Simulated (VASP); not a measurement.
# Mn (Im-3m) in VASP: single point with r2SCAN

Aim: the single point of Mn with r2SCAN.

Program: VASP 6.6.1. These are calculated values, not measurements. Logs are shortened: lines on timing, memory, paths and dates and some standing lists are left out, and cuts for length are marked.

## Step 1: The cell of the first run

The structure is cubic, space group Im-3m (No. 229). Conventional cell: a = 3.071 Å, b = 3.071 Å, c = 3.071 Å, α = 90.00°, β = 90.00°, γ = 90.00°. Mn (site symmetry m-3m) has 14 Mn at 2.66 to 3.07 Å within 3.5 Å.

## Step 2: Single point, r2SCAN

Contents of POSCAR:

```
Mn
1.0
   -1.5353690000      1.5353690000      1.5353690000
    1.5353690000     -1.5353690000      1.5353690000
    1.5353690000      1.5353690000     -1.5353690000
Mn
1
Direct
    0.0000000000      0.0000000000      0.0000000000
```

Contents of INCAR.step1:

```
PREC = Accurate ; ENCUT = 520
ISMEAR = -1 ; SIGMA = 0.1
LREAL = F ; LASPH = T
NELM = 100 ; NBANDS = 12
GGA = PE ; ALGO = Normal
EDIFF = 1E-4 ; LWAVE = T
LCHARG = F
```

Contents of INCAR.step2:

```
PREC = Accurate ; ENCUT = 520
EDIFF = 1E-7 ; ISMEAR = -1
SIGMA = 0.1 ; LREAL = F
LASPH = T ; NELM = 100
ALGO = Normal ; ISIF = 2
LWAVE = F ; LCHARG = F
METAGGA = R2SCAN ; LMIXTAU = T
NBANDS = 12 ; ISTART = 1
```

Contents of KPOINTS:

```
Automatic mesh
0
Gamma
  15 15 15
```

Potentials or basis: VASP PAW PBE potentials, release 64 (Mn_pv).

The run is started by

```bash
> cat potpaw_PBE.64/Mn_pv/POTCAR > POTCAR
> cp INCAR.step1 INCAR
> mpirun -np 1 vasp_std > vasp.out
> cp INCAR.step2 INCAR
> mpirun -np 1 vasp_std > vasp.out
```

OUTCAR:

```text
PREC = Accurate
   ENCUT = 520
   EDIFF = 1E-7
   ISMEAR = -1
   LREAL = F
   LASPH = T
   NELM = 100
   ISIF = 2
   METAGGA = R2SCAN
   ISTART = 1

 ion  position               nearest neighbor table
   1  0.000  0.000  0.000-

  LATTYP: Found a body centered cubic cell.
 ALAT       =     3.0707380000

  Lattice vectors:

 A1 = (  -1.5353690000,   1.5353690000,   1.5353690000)
 A2 = (   1.5353690000,  -1.5353690000,   1.5353690000)
 A3 = (   1.5353690000,   1.5353690000,  -1.5353690000)

Analysis of symmetry for initial positions (statically):
=====================================================================
 Subroutine PRICEL returns:
 Original cell was already a primitive cell.

 Routine SETGRP: Setting up the symmetry group for a
 body centered cubic supercell.

 Subroutine GETGRP returns: Found 48 space group operations
 (whereof 48 operations were pure point group operations)
 out of a pool of 48 trial point group operations.

The static configuration has the point symmetry O_h .

Analysis of symmetry for dynamics (positions and initial velocities):
=====================================================================
 Subroutine PRICEL returns:
 Original cell was already a primitive cell.

 Routine SETGRP: Setting up the symmetry group for a
 body centered cubic supercell.

 Subroutine GETGRP returns: Found 48 space group operations
 (whereof 48 operations were pure point group operations)
 out of a pool of 48 trial point group operations.

The dynamic configuration has the point symmetry O_h .

 Subroutine INISYM returns: Found 48 space group operations
 (whereof 48 operations are pure point group operations),
 and found     1 'primitive' translations

----------------------------------------------------------------------------------------

                                     Primitive cell

  volume of cell :      14.4777

  direct lattice vectors                    reciprocal lattice vectors
    -1.535369000  1.535369000  1.535369000     0.000000000  0.325654615  0.325654615
     1.535369000 -1.535369000  1.535369000     0.325654615  0.000000000  0.325654615
     1.535369000  1.535369000 -1.535369000     0.325654615  0.325654615  0.000000000

  length of vectors
     2.659337116  2.659337116  2.659337116     0.460545173  0.460545173  0.460545173

  position of ions in fractional coordinates (direct lattice)
[... 82 lines left out ...]
   NFREE  =      0    steps in history (QN), initial steepest desc. (CG)
   ISIF   =      2    stress and relaxation
   ISYM   =      2    0-nonsym 1-usesym 2-fastsym
   POTIM  = 0.5000    time-step for ionic-motion
   TEBEG  =    0.0;   TEEND  =   0.0 temperature during run
   PSTRESS=    0.0 pullay stress
   NELECT =      13.0000    total number of electrons
   NUPDOWN=      -1.0000    fix difference up-down
   EMIN   =  10.00;   EMAX   =-10.00  energy-range for DOS
   EFERMI =   0.00;   METHOD = LEGACY
   ISMEAR =    -1;   SIGMA  =   0.10  broadening in eV -4-tet -1-fermi 0-gaus
   EFERMI_NEDOS =   21; number of points for ismear=-14 and -15
   IALGO  =     38    algorithm
   IMIX   =      4    mixing-type and parameters
     AMIX     =   0.40;   BMIX     =  1.00
     AMIX_MAG =   1.60;   BMIX_MAG =  1.00
  volume/ion in A,a.u.               =      14.48        97.70
  Fermi-wavevector in a.u.,A,eV,Ry     =   1.579392  2.984618 33.939435  2.494478
  Thomas-Fermi vector in A             =   2.679778
   LORBIT       =      0    0 simple, 1 ext, 2 COOP (PROOUT), +10 PAW based schemes
   METAGGA = R2SCAN    functional components
   LHFCALC =     F    Hartree Fock is set to
   AEXX    =    0.0000 exact exchange contribution
   IVDW    =     0    specifies the selected vdW correction
   LEPSILON=     F    determine dielectric tensor
   LRPA    =     F    only Hartree local field effects (RPA)
 non-spin polarized calculation
  energy-cutoff  :      520.00
  volume of cell :       14.48
 maximum number of plane-waves:       402
   NGX =  9   NGY =  9   NGZ =  9

 number of electron      12.9999982 magnetization

 Free energy of the ion-electron system (eV)
  ---------------------------------------------------
  ext. energy  EPLUGINS =         0.00000000
  ---------------------------------------------------
  free energy    TOTEN  =       -13.48037077 eV

  energy without entropy =      -13.39318791  energy(sigma->0) =      -13.43677934

 E-fermi :   6.9511     XC(G=0): -13.4605

 val. band max:        6.9491186686   @ k =  -0.3333   0.4000   0.0667
 cond. band min:       7.0040566099   @ k =  -0.3333   0.3333   0.0667
 fundamental gap:      0.0549379413
 Fermi energy:         6.9510532372

 k-point     1 :       0.0000    0.0000    0.0000
  band No.  band energies     occupation
      1     -42.8987      2.00000
      2     -42.8986      2.00000
      3     -42.8986      2.00000
      4      -0.7390      2.00000
      5       5.7149      1.99999
      6       5.7151      1.99999
      7       5.7151      1.99999
      8       7.3729      0.02903
      9       7.3729      0.02902
     10      29.0415      0.00000
     11      29.0417      0.00000
     12      29.0417      0.00000
[... 331 lines left out ...]
 k-point    24 :       0.4000    0.2000    0.0000
  band No.  band energies     occupation
      1     -43.1547      2.00000
      2     -43.0351      2.00000
      3     -42.9270      2.00000
      4       3.9131      2.00000
      5       4.7940      2.00000
      6       5.5903      2.00000
      7       7.2163      0.13167
      8       7.5861      0.00349
      9      10.6553      0.00000
     10      13.8273      0.00000
     11      18.3442      0.00000
     12      24.1323      0.00000

 [... further k-points ...]

------------------------ aborting loop because EDIFF is reached ----------------------------------------

  FORCE on cell =-STRESS in cart. coord.  units (eV):
  Direction    XX          YY          ZZ          XY          YZ          ZX
  --------------------------------------------------------------------------------------
  -------------------------------------------------------------------------------------
  Total       -4.2161422     -4.2161422     -4.2161422     -0.0000000      0.0000000      0.0000000
  in kB     -466.5815256   -466.5815256   -466.5815256     -0.0000000      0.0000000      0.0000000
  external PRESSURE =    -466.5815256 kB  Pullay stress =       0.0000000 kB

 VOLUME and BASIS-vectors are now :
 -----------------------------------------------------------------------------
  energy-cutoff  :      520.00
  volume of cell :       14.48
      direct lattice vectors                 reciprocal lattice vectors
    -1.535369000  1.535369000  1.535369000     0.000000000  0.325654615  0.325654615
     1.535369000 -1.535369000  1.535369000     0.325654615  0.000000000  0.325654615
     1.535369000  1.535369000 -1.535369000     0.325654615  0.325654615  0.000000000

 POSITION                                       TOTAL-FORCE (eV/Angst)
 -----------------------------------------------------------------------------------
      0.00000      0.00000      0.00000         0.000000     -0.000000     -0.000000
 -----------------------------------------------------------------------------------
    total drift:                                0.000000     -0.000000      0.000000

  FREE ENERGIE OF THE ION-ELECTRON SYSTEM (eV)
  ---------------------------------------------------
  free  energy   TOTEN  =       -13.4803707661 eV

  energy  without entropy=      -13.3931879060  energy(sigma->0) =      -13.43677934
```

OSZICAR.step1:

```text
N       E                     dE             d eps       ncg     rms          rms(c)
DAV:   1     0.837234937804E+02    0.83723E+02   -0.79513E+03  2884   0.129E+03
DAV:   2    -0.850132310835E+01   -0.92225E+02   -0.88808E+02  2936   0.311E+02
DAV:   3    -0.100918722236E+02   -0.15905E+01   -0.15847E+01  3128   0.486E+01
DAV:   4    -0.101048889205E+02   -0.13017E-01   -0.13016E-01  3052   0.428E+00
DAV:   5    -0.101051191249E+02   -0.23020E-03   -0.23020E-03  3136   0.565E-01    0.109E+01
DAV:   6    -0.848803614295E+01    0.16171E+01   -0.79228E+00  2932   0.485E+01    0.400E+00
DAV:   7    -0.826375549024E+01    0.22428E+00   -0.74413E-01  2932   0.151E+01    0.110E+00
DAV:   8    -0.825288854754E+01    0.10867E-01   -0.90479E-03  3200   0.143E+00    0.488E-01
DAV:   9    -0.825138113224E+01    0.15074E-02   -0.15617E-03  2896   0.630E-01    0.358E-02
DAV:  10    -0.825137733133E+01    0.38009E-05   -0.26877E-05  1520   0.761E-02
   1 F= -.82513773E+01 E0= -.81974743E+01  d E =-.107806E+00
```

Wall time 2.1 min (1 thread of Intel Xeon 8259CL, shared host); peak memory 0.14 GiB.

What came out:

```yaml
Free_energy: -13.4804 eV
Pressure: -46.7 GPa
```

Caveat: the PAW data sets were made with another functional, which shifts forces and pressure a little; the run has no spin polarisation. Spin polarisation is off, so any magnetic state and its effect on volume and gap are missing.
